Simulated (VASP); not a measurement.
# BAs (F-43m) in VASP: single point with LDA

Aim: the single point of BAs with LDA.

Everything below comes from runs of VASP 6.6.1. Logs are shortened: lines on timing, memory, paths and dates and some standing lists are left out, and cuts for length are marked.

## 1. The cell of the first run

Symmetry: F-43m, No. 216, cubic system. The conventional cell has a = 4.739 Å, b = 4.739 Å, c = 4.739 Å, α = 90.00°, β = 90.00°, γ = 90.00°. Within 2.7 Å of B (site symmetry -43m) lie 4 As at 2.05 Å. Within 2.7 Å of As (site symmetry -43m) lie 4 B at 2.05 Å.

## 2. Single point, LDA

Contents of INCAR:

```
ALGO = Normal
EDIFF = 1E-6
ENCUT = 560
GGA_COMPAT = F
ISIF = 2
ISMEAR = 0
LASPH = T
LCHARG = F
LREAL = F
LWAVE = F
NBANDS = 16
NELM = 120
PREC = Accurate
SIGMA = 0.01
```

Contents of KPOINTS:

```
k-points
0
Gamma
  4 4 4
```

Contents of POSCAR:

```
BAs
1.0
    0.0000000000      2.3693116970      2.3693116970
    2.3693116970      0.0000000000      2.3693116970
    2.3693116970      2.3693116970      0.0000000000
B As
1 1
Direct
    0.0000000000      0.0000000000      0.0000000000
    0.2500000000      0.2500000000      0.2500000000
```

Potentials or basis: VASP PAW LDA potentials, release 64 (B, As_d).

On the command line:

```bash
cat potpaw_LDA.64/B/POTCAR potpaw_LDA.64/As_d/POTCAR > POTCAR
mpirun -np 1 vasp_std > vasp.out
```

OUTCAR:

```text
EDIFF = 1E-6
   ENCUT = 560
   ISIF = 2
   ISMEAR = 0
   LASPH = T
   LREAL = F
   NELM = 120
   PREC = Accurate

 ion  position               nearest neighbor table
   1  0.000  0.000  0.000-   2 2.05   2 2.05   2 2.05   2 2.05
   2  0.250  0.250  0.250-   1 2.05   1 2.05   1 2.05   1 2.05

  LATTYP: Found a face centered cubic cell.
 ALAT       =     4.7386233940

  Lattice vectors:

 A1 = (   0.0000000000,   2.3693116970,   2.3693116970)
 A2 = (   2.3693116970,   0.0000000000,   2.3693116970)
 A3 = (   2.3693116970,   2.3693116970,   0.0000000000)

Analysis of symmetry for initial positions (statically):
=====================================================================
 Subroutine PRICEL returns:
 Original cell was already a primitive cell.

 Routine SETGRP: Setting up the symmetry group for a
 face centered cubic supercell.

 Subroutine GETGRP returns: Found 24 space group operations
 (whereof 24 operations were pure point group operations)
 out of a pool of 48 trial point group operations.

The static configuration has the point symmetry T_d .

Analysis of symmetry for dynamics (positions and initial velocities):
=====================================================================
 Subroutine PRICEL returns:
 Original cell was already a primitive cell.

 Routine SETGRP: Setting up the symmetry group for a
 face centered cubic supercell.

 Subroutine GETGRP returns: Found 24 space group operations
 (whereof 24 operations were pure point group operations)
 out of a pool of 48 trial point group operations.

The dynamic configuration has the point symmetry T_d .

 Subroutine INISYM returns: Found 24 space group operations
 (whereof 24 operations are pure point group operations),
 and found     1 'primitive' translations

----------------------------------------------------------------------------------------

                                     Primitive cell

  volume of cell :      26.6009

  direct lattice vectors                    reciprocal lattice vectors
     0.000000000  2.369311697  2.369311697    -0.211031753  0.211031753  0.211031753
     2.369311697  0.000000000  2.369311697     0.211031753 -0.211031753  0.211031753
     2.369311697  2.369311697  0.000000000     0.211031753  0.211031753 -0.211031753

  length of vectors
     3.350712735  3.350712735  3.350712735     0.365517718  0.365517718  0.365517718

  position of ions in fractional coordinates (direct lattice)
     0.000000000  0.000000000  0.000000000
     0.250000000  0.250000000  0.250000000

  ion indices of the primitive-cell ions
   primitive index   ion index
                 1           1
                 2           2

----------------------------------------------------------------------------------------

 KPOINTS: k-points

Automatic generation of k-mesh.
 Grid dimensions read from file:
 generate k-points for:    4    4    4

 Generating k-lattice:

  Cartesian coordinates                     Fractional coordinates (reciprocal lattice)
    -0.052757938  0.052757938  0.052757938     0.250000000  0.000000000  0.000000000
     0.052757938 -0.052757938  0.052757938     0.000000000  0.250000000  0.000000000
     0.052757938  0.052757938 -0.052757938     0.000000000  0.000000000  0.250000000

  Length of vectors
     0.091379429  0.091379429  0.091379429

  Shift w.r.t. Gamma in fractional coordinates (k-lattice)
     0.000000000  0.000000000  0.000000000

 Subroutine IBZKPT returns following result:
 ===========================================

 Found      8 irreducible k-points:

 Following reciprocal coordinates:
            Coordinates               Weight
  0.000000  0.000000  0.000000      1.000000
  0.250000  0.000000  0.000000      8.000000
  0.500000  0.000000  0.000000      4.000000
  0.250000  0.250000  0.000000      6.000000
  0.500000  0.250000  0.000000     24.000000
 -0.250000  0.250000  0.000000     12.000000
  0.500000  0.500000  0.000000      3.000000
 -0.250000  0.500000  0.250000      6.000000
   k-points           NKPTS =      8   k-points in BZ     NKDIM =      8   number of bands    NBANDS=     16
   number of dos      NEDOS =    301   number of ions     NIONS =      2
   total plane-waves  NPLWV =  21952
   dimension x,y,z NGX =    28 NGY =   28 NGZ =   28
   dimension x,y,z NGXF=    56 NGYF=   56 NGZF=   56
   ions per type =               1   1
   NGX,Y,Z   is equivalent  to a cutoff of  13.89, 13.89, 13.89 a.u.
   NGXF,Y,Z  is equivalent  to a cutoff of  27.78, 27.78, 27.78 a.u.
 SYSTEM =  unknown system
   PREC   = accura    normal or accurate (medium, high low for compatibility)
   ISTART =      0    job   : 0-new  1-cont  2-samecut
   ICHARG =      2    charge: 1-file 2-atom 10-const
   ISPIN  =      1    spin polarized calculation?
   LNONCOLLINEAR =      F non collinear calculations
   LSORBIT =      F    spin-orbit coupling
   LASPH  =      T    aspherical Exc in radial PAW
   ENCUT  =  560.0 eV  41.16 Ry    6.42 a.u.   6.47  6.47  6.47*2*pi/ulx,y,z
   NELM   =    120;   NELMIN=  2; NELMDL= -5     # of ELM steps
   EDIFF  = 0.1E-05   stopping-criterion for ELM
   LREAL  =      F    real-space projection
   EDIFFG = 0.1E-04   stopping-criterion for IOM
   NSW    =      0    number of steps for IOM
   IBRION =     -1    ionic relax: 0-MD 1-quasi-New 2-CG
   NFREE  =      0    steps in history (QN), initial steepest desc. (CG)
   ISIF   =      2    stress and relaxation
   ISYM   =      2    0-nonsym 1-usesym 2-fastsym
   POTIM  = 0.5000    time-step for ionic-motion
   TEBEG  =    0.0;   TEEND  =   0.0 temperature during run
   PSTRESS=    0.0 pullay stress
   NELECT =      18.0000    total number of electrons
   NUPDOWN=      -1.0000    fix difference up-down
   EMIN   =  10.00;   EMAX   =-10.00  energy-range for DOS
   EFERMI =   0.00;   METHOD = LEGACY
   ISMEAR =     0;   SIGMA  =   0.01  broadening in eV -4-tet -1-fermi 0-gaus
   EFERMI_NEDOS =   21; number of points for ismear=-14 and -15
   IALGO  =     38    algorithm
   IMIX   =      4    mixing-type and parameters
     AMIX     =   0.40;   BMIX     =  1.00
     AMIX_MAG =   1.60;   BMIX_MAG =  1.00
  volume/ion in A,a.u.               =      13.30        89.76
  Fermi-wavevector in a.u.,A,eV,Ry     =   1.437254  2.716016 28.105535  2.065699
  Thomas-Fermi vector in A             =   2.556352
   LORBIT       =      0    0 simple, 1 ext, 2 COOP (PROOUT), +10 PAW based schemes
   GGA     = CA    functional components
   LHFCALC =     F    Hartree Fock is set to
   AEXX    =    0.0000 exact exchange contribution
   IVDW    =     0    specifies the selected vdW correction
   LEPSILON=     F    determine dielectric tensor
   LRPA    =     F    only Hartree local field effects (RPA)
 non-spin polarized calculation
 Gauss-broadening in eV      SIGMA  =   0.01
  energy-cutoff  :      560.00
  volume of cell :       26.60
 maximum number of plane-waves:       821
 NGX is ok and might be reduce to    28

 number of electron      18.0000006 magnetization

 Free energy of the ion-electron system (eV)
  ---------------------------------------------------
  ext. energy  EPLUGINS =         0.00000000
  ---------------------------------------------------
  free energy    TOTEN  =       -12.76091482 eV

  energy without entropy =      -12.76091482  energy(sigma->0) =      -12.76091482

 E-fermi :   5.2181     XC(G=0): -11.5416

 val. band max:        5.0903445117   @ k =   0.0000   0.0000   0.0000
 cond. band min:       6.3851985326   @ k =   0.5000   0.5000   0.0000
 fundamental gap:      1.2948540209
 Fermi energy:         5.2181415348

 k-point     1 :       0.0000    0.0000    0.0000
  band No.  band energies     occupation
      1     -30.8199      2.00000
      2     -30.8199      2.00000
      3     -30.8199      2.00000
      4     -30.7937      2.00000
      5     -30.7937      2.00000
      6     -10.5233      2.00000
      7       5.0903      2.00000
      8       5.0903      2.00000
      9       5.0903      2.00000
     10       8.3521      0.00000
     11       8.3521      0.00000
     12       8.3521      0.00000
     13      10.0756      0.00000
     14      14.5471      0.00000
     15      18.4268      0.00000
     16      18.4268      0.00000

 k-point     2 :       0.2500    0.0000    0.0000
  band No.  band energies     occupation
      1     -30.8181      2.00000
      2     -30.8159      2.00000
      3     -30.8159      2.00000
      4     -30.7931      2.00000
      5     -30.7931      2.00000
      6      -9.5011      2.00000
      7       0.0852      2.00000
      8       3.9124      2.00000
      9       3.9124      2.00000
     10       8.2528      0.00000
     11       9.7507      0.00000
     12       9.7507      0.00000
     13      13.0659      0.00000
     14      16.3097      0.00000
     15      16.4646      0.00000
     16      16.4646      0.00000

 k-point     3 :       0.5000    0.0000    0.0000
  band No.  band energies     occupation
      1     -30.8163      2.00000
      2     -30.8133      2.00000
      3     -30.8133      2.00000
      4     -30.7911      2.00000
      5     -30.7911      2.00000
      6      -7.5760      2.00000
      7      -3.8508      2.00000
      8       3.2287      2.00000
      9       3.2287      2.00000
     10       7.9113      0.00000
     11       9.8557      0.00000
     12       9.8557      0.00000
     13      13.8271      0.00000
     14      17.7421      0.00000
     15      19.8702      0.00000
     16      19.8702      0.00000

 k-point     4 :       0.2500    0.2500    0.0000
  band No.  band energies     occupation
      1     -30.8227      2.00000
      2     -30.8112      2.00000
      3     -30.8112      2.00000
      4     -30.7969      2.00000
      5     -30.7904      2.00000
      6      -9.1510      2.00000
      7       1.0172      2.00000
      8       2.3125      2.00000
      9       2.3125      2.00000
     10       6.6713      0.00000
     11       9.5857      0.00000
     12      12.5558      0.00000
     13      12.5558      0.00000
     14      15.5261      0.00000
     15      18.9141      0.00000
     16      19.9909      0.00000

 k-point     5 :       0.5000    0.2500    0.0000
  band No.  band energies     occupation
      1     -30.8197      2.00000
      2     -30.8086      2.00000
      3     -30.8073      2.00000
      4     -30.7962      2.00000
      5     -30.7896      2.00000
      6      -7.1766      2.00000
      7      -2.6978      2.00000
      8       0.2488      2.00000
      9       1.8320      2.00000
     10       7.4099      0.00000
     11      10.9348      0.00000
     12      12.8577      0.00000
     13      13.0649      0.00000
     14      17.1275      0.00000
     15      20.3911      0.00000
     16      20.9358      0.00000

 k-point     6 :      -0.2500    0.2500    0.0000
  band No.  band energies     occupation
      1     -30.8155      2.00000
      2     -30.8131      2.00000
      3     -30.8109      2.00000
      4     -30.7935      2.00000
      5     -30.7921      2.00000
      6      -7.9495      2.00000
      7      -1.5988      2.00000
      8      -0.1357      2.00000
      9       3.0746      2.00000
     10       8.5988      0.00000
     11      11.2395      0.00000
     12      12.0597      0.00000
     13      12.5790      0.00000
     14      15.5620      0.00000
     15      17.2765      0.00000
     16      20.8124      0.00000

 k-point     7 :       0.5000    0.5000    0.0000
  band No.  band energies     occupation
      1     -30.8255      2.00000
      2     -30.8023      2.00000
      3     -30.8023      2.00000
      4     -30.8005      2.00000
      5     -30.7871      2.00000
      6      -6.2657      2.00000
      7      -3.4697      2.00000
      8       0.9059      2.00000
      9       0.9059      2.00000
     10       6.3852      0.00000
     11       6.4577      0.00000
     12      16.5829      0.00000
     13      16.5829      0.00000
     14      17.9630      0.00000
     15      22.5971      0.00000
     16      23.3008      0.00000

 k-point     8 :      -0.2500    0.5000    0.2500
  band No.  band energies     occupation
      1     -30.8159      2.00000
      2     -30.8121      2.00000
      3     -30.8026      2.00000
      4     -30.7969      2.00000
      5     -30.7903      2.00000
      6      -6.0937      2.00000
      7      -2.9475      2.00000
      8      -0.5800      2.00000
      9      -0.2722      2.00000
     10      10.2725      0.00000
     11      11.0835      0.00000
     12      11.8218      0.00000
     13      12.2755      0.00000
     14      17.4950      0.00000
     15      20.8312      0.00000
     16      21.0366      0.00000

------------------------ aborting loop because EDIFF is reached ----------------------------------------

  FORCE on cell =-STRESS in cart. coord.  units (eV):
  Direction    XX          YY          ZZ          XY          YZ          ZX
  --------------------------------------------------------------------------------------
  -------------------------------------------------------------------------------------
  Total        0.1744434      0.1744434      0.1744434     -0.0000000     -0.0000000      0.0000000
  in kB       10.5067516     10.5067516     10.5067516     -0.0000000     -0.0000000      0.0000000
  external PRESSURE =      10.5067516 kB  Pullay stress =       0.0000000 kB

 VOLUME and BASIS-vectors are now :
 -----------------------------------------------------------------------------
  energy-cutoff  :      560.00
  volume of cell :       26.60
      direct lattice vectors                 reciprocal lattice vectors
     0.000000000  2.369311697  2.369311697    -0.211031753  0.211031753  0.211031753
     2.369311697  0.000000000  2.369311697     0.211031753 -0.211031753  0.211031753
     2.369311697  2.369311697  0.000000000     0.211031753  0.211031753 -0.211031753

 POSITION                                       TOTAL-FORCE (eV/Angst)
 -----------------------------------------------------------------------------------
      0.00000      0.00000      0.00000        -0.000000     -0.000000     -0.000000
      1.18466      1.18466      1.18466         0.000000      0.000000      0.000000
 -----------------------------------------------------------------------------------
    total drift:                                0.000001      0.000001      0.000001

  FREE ENERGIE OF THE ION-ELECTRON SYSTEM (eV)
  ---------------------------------------------------
  free  energy   TOTEN  =       -12.7609148188 eV

  energy  without entropy=      -12.7609148188  energy(sigma->0) =      -12.76091482
```

It took 5 s on 1 thread of Intel Xeon Platinum 8259CL at 2.50GHz (Skylake/Cascade Lake), shared host; peak memory 0.13 GiB.

What came out:

```
Free energy            : -12.7609 eV
Pressure               : 1.1 GPa
Band gap on the k mesh : 1.29 eV (least direct gap 3.26 eV)
```

Caveat: the k points lie up to 0.57 Å⁻¹ apart. A k mesh can miss the band edges.
